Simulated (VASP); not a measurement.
# Nd2Y2Cl (P6/mmm) in VASP: relaxation of cell and atoms with PBE

Aim: the relaxation of cell and atoms of Nd2Y2Cl with PBE.

Everything below comes from runs of VASP 6.6.1. Logs are shortened: lines on timing, memory, paths and dates and some standing lists are left out, and cuts for length are marked.

## (1) The cell of the first run

Symmetry: P6/mmm, No. 191, hexagonal system. The conventional cell has a = 4.938 Å, b = 4.938 Å, c = 7.465 Å, α = 90.00°, β = 90.00°, γ = 120.00°. Nd (site symmetry 6mm) has 1 Cl at 2.28 Å and 1 Nd at 2.91 Å within 3.0 Å. Within 3.8 Å of Y (site symmetry -6m2) lie 3 Y at 2.85 Å and 6 Nd at 3.20 Å. Cl (site symmetry 6/mmm) has 2 Nd at 2.28 Å within 3.0 Å.

The cell was generated, and may not be a known phase.

## (2) Relaxation of cell and atoms, PBE

File INCAR:

```
SYSTEM = Nd2Y2Cl
ALGO = Normal
EDIFF = 1E-7
EDIFFG = -0.08
ENCUT = 500
GGA = PE
GGA_COMPAT = .False.
IBRION = 2
ISIF = 3
ISMEAR = 0
LASPH = .True.
LCHARG = .False.
LMAXMIX = 6
LREAL = .False.
LWAVE = .False.
NELM = 200
NELMIN = 4
NSW = 36
PREC = Accurate
SIGMA = 0.2
```

File KPOINTS:

```
k-points
0
Gamma
  4 4 2
  0 0 0
```

File POSCAR:

```
Nd2Y2Cl
1.0
    4.9383684100      0.0000000000      0.0000000000
   -2.4691842000      4.2767524900      0.0000000000
    0.0000000000      0.0000000000      7.4648928000
Nd Y Cl
2 2 1
Direct
    0.0000000000      0.0000000000      0.8049437500
    0.0000000000      0.0000000000      0.1950562500
    0.3333333300      0.6666666700      0.0000000000
    0.6666666700      0.3333333300      0.0000000000
    0.0000000000      0.0000000000      0.5000000000
```

Potentials or basis: VASP PAW PBE potentials, release 64 (Nd_3, Y_sv, Cl), 4f in core.

Launch:

```
> cat potpaw_PBE.64/Nd_3/POTCAR potpaw_PBE.64/Y_sv/POTCAR potpaw_PBE.64/Cl/POTCAR > POTCAR
> mpirun -np 1 vasp_std > vasp.out
```

OUTCAR:

```text
SYSTEM = Nd2Y2Cl
   EDIFF = 1E-7
   EDIFFG = -0.08
   ENCUT = 500
   GGA = PE
   IBRION = 2
   ISIF = 3
   ISMEAR = 0
   LASPH = .True.
   LREAL = .False.
   NELM = 200
   NELMIN = 4
   NSW = 36
   PREC = Accurate

 ion  position               nearest neighbor table
   1  0.000  0.000  0.805-   5 2.28   2 2.91   4 3.20   3 3.20   3 3.20   4 3.20   4 3.20   3 3.20

   2  0.000  0.000  0.195-   5 2.28   1 2.91   4 3.20   3 3.20   3 3.20   4 3.20   4 3.20   3 3.20

   3  0.333  0.667  0.000-   4 2.85   4 2.85   4 2.85   1 3.20   2 3.20   2 3.20   1 3.20   2 3.20
                             1 3.20
   4  0.667  0.333  0.000-   3 2.85   3 2.85   3 2.85   1 3.20   2 3.20   1 3.20   2 3.20   1 3.20
                             2 3.20
   5  0.000  0.000  0.500-   1 2.28   2 2.28

  LATTYP: Found a hexagonal cell.
 ALAT       =     4.9383684100
 C/A-ratio  =     1.5116111598

  Lattice vectors:

 A1 = (   4.9383684100,   0.0000000000,   0.0000000000)
 A2 = (  -2.4691842000,   4.2767524900,   0.0000000000)
 A3 = (   0.0000000000,   0.0000000000,   7.4648928000)

Analysis of symmetry for initial positions (statically):
=====================================================================
 Subroutine PRICEL returns:
 Original cell was already a primitive cell.

 Routine SETGRP: Setting up the symmetry group for a
 hexagonal supercell.

 Subroutine GETGRP returns: Found 24 space group operations
 (whereof 24 operations were pure point group operations)
 out of a pool of 24 trial point group operations.

The static configuration has the point symmetry D_6h.

Analysis of symmetry for dynamics (positions and initial velocities):
=====================================================================
 Subroutine PRICEL returns:
 Original cell was already a primitive cell.

 Routine SETGRP: Setting up the symmetry group for a
 hexagonal supercell.

 Subroutine GETGRP returns: Found 24 space group operations
 (whereof 24 operations were pure point group operations)
 out of a pool of 24 trial point group operations.

The dynamic configuration has the point symmetry D_6h.

 Subroutine INISYM returns: Found 24 space group operations
 (whereof 24 operations are pure point group operations),
 and found     1 'primitive' translations

----------------------------------------------------------------------------------------

                                     Primitive cell

  volume of cell :     157.6599

  direct lattice vectors                    reciprocal lattice vectors
     4.938368410  0.000000000  0.000000000     0.202496030  0.116911138  0.000000000
    -2.469184200  4.276752490  0.000000000     0.000000000  0.233822276  0.000000000
     0.000000000  0.000000000  7.464892800     0.000000000  0.000000000  0.133960397

  length of vectors
     4.938368410  4.938368402  7.464892800     0.233822275  0.233822276  0.133960397

  position of ions in fractional coordinates (direct lattice)
     0.000000000  0.000000000  0.804943750
     0.000000000  0.000000000  0.195056250
     0.333333330  0.666666670  0.000000000
     0.666666670  0.333333330  0.000000000
     0.000000000  0.000000000  0.500000000

  ion indices of the primitive-cell ions
   primitive index   ion index
                 1           1
                 2           2
                 3           3
                 4           4
                 5           5

----------------------------------------------------------------------------------------

 KPOINTS: k-points

Automatic generation of k-mesh.
 Grid dimensions read from file:
 generate k-points for:    4    4    2

 Generating k-lattice:

  Cartesian coordinates                     Fractional coordinates (reciprocal lattice)
     0.050624008  0.029227784  0.000000000     0.250000000 -0.000000000  0.000000000
     0.000000000  0.058455569  0.000000000     0.000000000  0.250000000  0.000000000
     0.000000000  0.000000000  0.066980198     0.000000000  0.000000000  0.500000000

  Length of vectors
     0.058455569  0.058455569  0.066980198

  Shift w.r.t. Gamma in fractional coordinates (k-lattice)
     0.000000000  0.000000000  0.000000000

 Subroutine IBZKPT returns following result:
 ===========================================

 Found      8 irreducible k-points:

 Following reciprocal coordinates:
            Coordinates               Weight
  0.000000  0.000000  0.000000      1.000000
  0.250000  0.000000  0.000000      6.000000
  0.500000  0.000000  0.000000      3.000000
  0.250000  0.250000  0.000000      6.000000
  0.000000  0.000000  0.500000      1.000000
  0.250000  0.000000  0.500000      6.000000
  0.500000  0.000000  0.500000      3.000000
  0.250000  0.250000  0.500000      6.000000
   k-points           NKPTS =      8   k-points in BZ     NKDIM =      8   number of bands    NBANDS=     30
   number of dos      NEDOS =    301   number of ions     NIONS =      5
   total plane-waves  NPLWV =  69984
   dimension x,y,z NGX =    36 NGY =   36 NGZ =   54
   dimension x,y,z NGXF=    72 NGYF=   72 NGZF=  108
   ions per type =               2   2   1
   NGX,Y,Z   is equivalent  to a cutoff of  12.12, 12.12, 12.03 a.u.
   NGXF,Y,Z  is equivalent  to a cutoff of  24.24, 24.24, 24.05 a.u.
 SYSTEM =  Nd2Y2Cl
   PREC   = accura    normal or accurate (medium, high low for compatibility)
   ISTART =      0    job   : 0-new  1-cont  2-samecut
   ICHARG =      2    charge: 1-file 2-atom 10-const
   ISPIN  =      1    spin polarized calculation?
   LNONCOLLINEAR =      F non collinear calculations
   LSORBIT =      F    spin-orbit coupling
   LASPH  =      T    aspherical Exc in radial PAW
   ENCUT  =  500.0 eV  36.75 Ry    6.06 a.u.   9.00  9.00 13.61*2*pi/ulx,y,z
   NELM   =    200;   NELMIN=  4; NELMDL= -5     # of ELM steps
   EDIFF  = 0.1E-06   stopping-criterion for ELM
   LREAL  =      F    real-space projection
   EDIFFG = -.8E-01   stopping-criterion for IOM
   NSW    =     36    number of steps for IOM
   IBRION =      2    ionic relax: 0-MD 1-quasi-New 2-CG
   NFREE  =      1    steps in history (QN), initial steepest desc. (CG)
   ISIF   =      3    stress and relaxation
   ISYM   =      2    0-nonsym 1-usesym 2-fastsym
   POTIM  = 0.5000    time-step for ionic-motion
   TEBEG  =    0.0;   TEEND  =   0.0 temperature during run
   PSTRESS=    0.0 pullay stress
   NELECT =      51.0000    total number of electrons
   NUPDOWN=      -1.0000    fix difference up-down
   EMIN   =  10.00;   EMAX   =-10.00  energy-range for DOS
   EFERMI =   0.00;   METHOD = LEGACY
   ISMEAR =     0;   SIGMA  =   0.20  broadening in eV -4-tet -1-fermi 0-gaus
   EFERMI_NEDOS =   21; number of points for ismear=-14 and -15
   IALGO  =     38    algorithm
   IMIX   =      4    mixing-type and parameters
     AMIX     =   0.40;   BMIX     =  1.00
     AMIX_MAG =   1.60;   BMIX_MAG =  1.00
  volume/ion in A,a.u.               =      31.53       212.79
  Fermi-wavevector in a.u.,A,eV,Ry     =   1.123806  2.123685 17.183326  1.262939
  Thomas-Fermi vector in A             =   2.260474
   LORBIT       =      0    0 simple, 1 ext, 2 COOP (PROOUT), +10 PAW based schemes
   GGA     = PE    functional components
   LHFCALC =     F    Hartree Fock is set to
   AEXX    =    0.0000 exact exchange contribution
   IVDW    =     0    specifies the selected vdW correction
   LEPSILON=     F    determine dielectric tensor
   LRPA    =     F    only Hartree local field effects (RPA)
 conjugate gradient relaxation of ions
 non-spin polarized calculation
 Gauss-broadening in eV      SIGMA  =   0.20
  energy-cutoff  :      500.00
  volume of cell :      157.66
 maximum number of plane-waves:      4014
 NGX is ok and might be reduce to    36
   NGX = 17   NGY = 17   NGZ = 27

--------------------------------------- Ionic step        1  -------------------------------------------

 number of electron      51.0000005 magnetization

 Free energy of the ion-electron system (eV)
  ---------------------------------------------------
  ext. energy  EPLUGINS =         0.00000000
  ---------------------------------------------------
  free energy    TOTEN  =       -20.17724568 eV

  energy without entropy =      -20.07848360  energy(sigma->0) =      -20.12786464

------------------------ aborting loop because EDIFF is reached ----------------------------------------

  FORCE on cell =-STRESS in cart. coord.  units (eV):
  Direction    XX          YY          ZZ          XY          YZ          ZX
  --------------------------------------------------------------------------------------
  -------------------------------------------------------------------------------------
  Total       13.2774928     13.2774927     34.8844912      0.0000000     -0.0000000      0.0000000
  in kB      134.9290548    134.9290544    354.5045365      0.0000002     -0.0000000      0.0000000
  external PRESSURE =     208.1208819 kB  Pullay stress =       0.0000000 kB
[... 98 lines left out ...]
  FREE ENERGIE OF THE ION-ELECTRON SYSTEM (eV)
  ---------------------------------------------------
  free  energy   TOTEN  =       -24.0803323112 eV

  energy  without entropy=      -23.9280518305  energy(sigma->0) =      -24.00419207

[... ionic steps 4 to 9 ...]

--------------------------------------- Ionic step       10  -------------------------------------------

 number of electron      51.0000002 magnetization

------------------------ aborting loop because EDIFF is reached ----------------------------------------

  FORCE on cell =-STRESS in cart. coord.  units (eV):
  Direction    XX          YY          ZZ          XY          YZ          ZX
  --------------------------------------------------------------------------------------
  -------------------------------------------------------------------------------------
  Total       -0.2394532     -0.2394532      0.2874646     -0.0000000     -0.0000000     -0.0000000
  in kB       -1.5520790     -1.5520790      1.8632779     -0.0000000     -0.0000000     -0.0000000
  external PRESSURE =      -0.4136267 kB  Pullay stress =       0.0000000 kB
[... 63 lines left out ...]
  energy  without entropy=      -24.4185603404  energy(sigma->0) =      -24.50919614

--------------------------------------- Ionic step       12  -------------------------------------------

 number of electron      51.0000001 magnetization

 Free energy of the ion-electron system (eV)
  ---------------------------------------------------
  ext. energy  EPLUGINS =         0.00000000
  ---------------------------------------------------
  free energy    TOTEN  =       -24.60185994 eV

  energy without entropy =      -24.41864220  energy(sigma->0) =      -24.51025107

 E-fermi :   0.9538     XC(G=0):  -7.2052

 val. band max:        0.9464133298   @ k =   0.2500   0.0000   0.0000
 cond. band min:       1.0681093183   @ k =   0.2500   0.2500   0.0000
 fundamental gap:      0.1216959885
 Fermi energy:         0.9538116592

 k-point     1 :       0.0000    0.0000    0.0000
  band No.  band energies     occupation
      1     -41.6635      2.00000
      2     -41.5528      2.00000
      3     -37.3971      2.00000
      4     -37.3687      2.00000
      5     -21.8255      2.00000
      6     -21.8255      2.00000
[... 285 lines left out ...]
  FREE ENERGIE OF THE ION-ELECTRON SYSTEM (eV)
  ---------------------------------------------------
  free  energy   TOTEN  =       -24.6018599425 eV

  energy  without entropy=      -24.4186421981  energy(sigma->0) =      -24.51025107

 reached required accuracy - stopping structural energy minimisation
```

Wall time 15 min (1 thread of Intel Xeon 6975P-C (Granite Rapids), shared host); peak memory 0.29 GiB.

What came out:

* Free energy: -24.6019 eV
* Relaxed volume: 49.06 Å³/atom
* Relaxed cell: a = 5.594 Å, b = 5.594 Å, c = 9.052 Å, α = 90.00°, β = 90.00°, γ = 120.00°
* Space group after relaxing (to 0.1 Å): P6/mmm (No. 191)
* Energy gained by relaxing: 884.9 meV/atom
* Ionic steps: 12
* Pressure after relaxing: 0.0 GPa
* Largest force after relaxing: 0.058 eV/Å
* Band gap on the k mesh: zero (an odd number of electrons rules out a gap without spin polarisation)

Forces on the atoms (eV/Å):
```
Nd   0.000  0.000 -0.058
Nd   0.000  0.000  0.058
Y    0.000  0.000  0.000
Y    0.000  0.000  0.000
Cl   0.000  0.000  0.000
```

The path:
```
step  energy change (eV)  largest force (eV/Å)  pressure (GPa)  volume (Å³)
   1              0.0000                3.5556           20.81       157.66
   2             -3.6443                1.3953           -0.89       268.18
   3             -3.9031                1.8446            2.45       222.04
   4             -3.9266                1.8141            1.33       233.74
   5             -3.9284                1.8266            1.51       231.57
   6             -4.2966                0.8982           -0.34       250.74
   7             -4.3336                0.5020           -1.04       259.92
   8             -4.4131                0.1296           -0.25       250.19
   9             -4.4140                0.0751           -0.15       249.16
  10             -4.4196                0.0909           -0.04       247.18
  11             -4.4226                0.1155            0.12       244.38
  12             -4.4246                0.0581            0.00       245.30
```

Final structure:
```
CELL_PARAMETERS angstrom
5.59392 0.00000 0.00000
-2.79696 4.84448 0.00000
0.00000 0.00000 9.05191
ATOMIC_POSITIONS crystal
Nd 0.00000 0.00000 0.80414
Nd 0.00000 0.00000 0.19586
Y 0.33333 0.66667 0.00000
Y 0.66667 0.33333 0.00000
Cl 0.00000 0.00000 0.50000
```

Levels at points of the mesh, in eV from the Fermi level:
```tsv
k point	band 24	band 25	band 26	band 27	band 28	band 29
(0.00, 0.00, 0.00)	-0.42	-0.42	-0.35	-0.35	0.45	0.45
(0.50, 0.00, 0.00)	-0.68	-0.01	0.34	0.63	0.81	1.01
(0.00, 0.00, 0.50)	-0.55	-0.37	-0.37	-0.23	0.47	0.47
(0.50, 0.00, 0.50)	-0.72	-0.16	0.34	0.40	0.80	1.17
```

Caveat: the k points lie up to 0.35 Å⁻¹ apart in the final cell, too coarse for converged energies and pressures of a metal; the volume moved by over 15 % at a fixed basis, so the end points are rough; spin-orbit coupling is left out, which moves the levels of the heavy elements; the 4f electrons are frozen in the core, so they carry no moment and show no levels; the run has no spin polarisation; the relaxation stopped at a loose force limit of 0.08 eV/Å, so its end isn't a converged minimum. Spin polarisation is off, so any magnetic state and its effect on volume and gap are missing.

The gap in the log of VASP goes by the Fermi energy; the results here count the filled bands.